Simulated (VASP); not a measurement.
SiO2:

```
CELL_PARAMETERS angstrom
5.06907 0.00000 0.00000
-2.53454 4.38995 0.00000
0.00000 0.00000 8.55849
ATOMIC_POSITIONS crystal
Si 0.66667 0.33333 0.93713
Si 0.66667 0.33333 0.56287
Si 0.33333 0.66667 0.06287
Si 0.33333 0.66667 0.43713
O 0.00000 0.42126 0.00000
O 0.42126 0.42126 0.50000
O 0.57874 0.00000 0.50000
O 0.57874 0.57874 0.00000
O 0.00000 0.57874 0.50000
O 0.66667 0.33333 0.75000
O 0.33333 0.66667 0.25000
O 0.42126 0.00000 0.00000
```

| Item | Value |
| --- | --- |
| Program | VASP 6.6.1 |
| Task | relaxation of cell and atoms |
| Functional | PBE |
| Potentials or basis | VASP PAW PBE potentials, release 64 (Si, O) |
| Cutoff | 600 eV |
| k mesh | 6 × 6 × 4 |
| Occupations | gaussian, width 0.02 eV |
| Spin | no spin polarisation |

At the start: pressure 3.9 GPa; volume 15.87 Å³/atom.

Task: Where does the relaxation end?

Result: Over 19 steps the energy falls by 4.9 meV/atom and the volume is 16.20 Å³/atom (+2.1 %); space group P6_322 (No. 182, to 0.1 Å) before and after.

The path:
```tsv
step	energy change (eV)	largest force (eV/Å)	pressure (GPa)	volume (Å³)
1	0.0000	0.2448	3.94	190.45
2	0.0452	0.2921	-4.76	201.42
3	-0.0588	0.0198	-0.04	195.06
4	-0.0588	0.0197	0.04	194.97
5	-0.0588	0.0350	0.04	194.95
6	-0.0588	0.0126	0.04	194.96
7	-0.0588	0.0055	-0.05	195.04
8	-0.0588	0.0066	-0.05	195.04
9	-0.0588	0.0047	-0.04	195.00
10	-0.0589	0.0172	-0.04	194.91
11	-0.0589	0.0103	-0.03	194.88
12	-0.0590	0.0104	0.01	194.79
13	-0.0590	0.0185	0.01	194.76
14	-0.0590	0.0186	0.02	194.72
15	-0.0590	0.0182	0.04	194.61
16	-0.0591	0.0177	0.07	194.39
17	-0.0591	0.0173	-0.03	194.43
18	-0.0591	0.0067	0.01	194.42
19	-0.0591	0.0022	-0.03	194.44
```

Final structure:
```
Si O
1.0
     5.10160    0.00000    0.00000
    -2.55080    4.41811    0.00000
     0.00000    0.00000    8.62666
Si O
4 8
Direct
  0.66667 0.33333 0.93719
  0.66667 0.33333 0.56281
  0.33333 0.66667 0.06281
  0.33333 0.66667 0.43719
  0.00000 0.41820 0.00000
  0.41820 0.41820 0.50000
  0.58180 0.00000 0.50000
  0.58180 0.58180 0.00000
  0.00000 0.58180 0.50000
  0.66667 0.33333 0.75000
  0.33333 0.66667 0.25000
  0.41820 0.00000 0.00000
```

Cost: the PBE cell relaxation behind this (12 atoms in its input) took 26 min on one MPI rank of Intel Xeon 8259CL. Command: `mpirun -np 1 vasp_std > vasp.out`. The host was shared with other jobs, which can slow a run.
